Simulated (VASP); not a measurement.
Cr3BRh:

```xyz
5
Lattice="3.8205 0.0000 0.0000 0.0000 3.8205 0.0000 0.0000 0.0000 3.8205" Properties=species:S:1:pos:R:3 pbc="T T T"
Rh    0.0000    0.0000    0.0000
B     1.9103    1.9103    1.9103
Cr    1.9103    1.9103    0.0000
Cr    1.9103    0.0000    1.9103
Cr    0.0000    1.9103    1.9103
```

| Property | Result |
| --- | --- |
| Program | VASP 6.6.1 |
| Task | relaxation of cell and atoms |
| Functional | PBE |
| Potentials or basis | VASP PAW PBE potentials, release 64 (Rh_pv, B, Cr_pv) |
| Cutoff | 600 eV |
| k mesh | 6 × 6 × 6 |
| Occupations | gaussian, width 0.1 eV |
| Spin | no spin polarisation |

At the start: pressure 10.8 GPa; volume 11.15 Å³/atom.

Question: How do energy, volume and symmetry change on relaxing?

Answer: Over 3 steps the energy falls by 15.8 meV/atom and the volume is 11.65 Å³/atom (+4.4 %); space group Pm-3m (No. 221, to 0.1 Å) before and after.

The path:
| step | energy change (eV) | largest force (eV/Å) | pressure (GPa) | volume (Å³) |
| --- | --- | --- | --- | --- |
| 1 | 0.0000 | 0.0000 | 10.77 | 55.77 |
| 2 | 0.0824 | 0.0000 | -12.71 | 62.04 |
| 3 | -0.0788 | 0.0000 | -0.14 | 58.25 |

Final structure:
```
CELL_PARAMETERS angstrom
3.87632 0.00000 0.00000
0.00000 3.87632 0.00000
0.00000 0.00000 3.87632
ATOMIC_POSITIONS crystal
Rh 0.00000 0.00000 0.00000
B 0.50000 0.50000 0.50000
Cr 0.50000 0.50000 0.00000
Cr 0.50000 0.00000 0.50000
Cr 0.00000 0.50000 0.50000
```

Caveat: the run has no spin polarisation.

Cost: a run of the PBE cell relaxation behind this (5 atoms in its input) took 60 s on one MPI rank of Intel Xeon 6975P-C (Granite Rapids). The command was `mpirun -np 1 vasp_std > vasp.out`. The host was shared with other jobs, which can slow a run.
